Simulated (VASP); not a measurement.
Here is a VASP 6.6.1 calculation.

File INCAR:

```
SYSTEM = Au
  PREC = Accurate
  ENCUT = 520
  EDIFF = 1E-6
  ISMEAR = 0
  SIGMA = 0.15
  LREAL = .FALSE.
  LASPH = .TRUE.
  NELM = 80
  ALGO = Fast
  ISIF = 2
  LWAVE = .FALSE.
  LCHARG = .FALSE.
  GGA = PS
  NBANDS = 18
```

Contents of KPOINTS:

```
regular mesh
0
G
  24 24 24
  0 0 0
```

POSCAR

```
Au
1.0
    0.0000000000     -2.0419343851     -2.0419343851
   -2.0419343851      0.0000000000     -2.0419343851
    2.0419343851      2.0419343851     -4.0838687702
Au
2
Direct
    0.4911641647      0.4911641647      0.5265075059
    0.0088358353      0.0088358353     -0.0265075059
```

Potentials or basis: VASP PAW PBE potentials, release 64 (Au).

Launch:

```bash
$ cat potpaw_PBE.64/Au/POTCAR > POTCAR
$ mpirun -np 1 vasp_std > vasp.out
```

Q: Estimate the band gap on the k mesh.

A: Zero (bands 11 and 12 overlap by 5.64 eV).

Q: Estimate the largest force.

A: 2.354 eV/Å.

Forces in eV/Å, atoms in the order of the input:
```
Au  -1.359 -1.359  1.359
Au   1.359  1.359 -1.359
```

Caveat: the cell differs from its parent crystal (atoms displaced along a vibrational mode); the PAW data sets were made with another functional, which shifts forces and pressure a little; spin-orbit coupling is left out, which moves the levels of the heavy elements.

The PBEsol single point behind this (2 atoms in its input) took 17 min of wall time on one MPI rank of Intel Xeon 8259CL. The host was shared, so the time is rough.
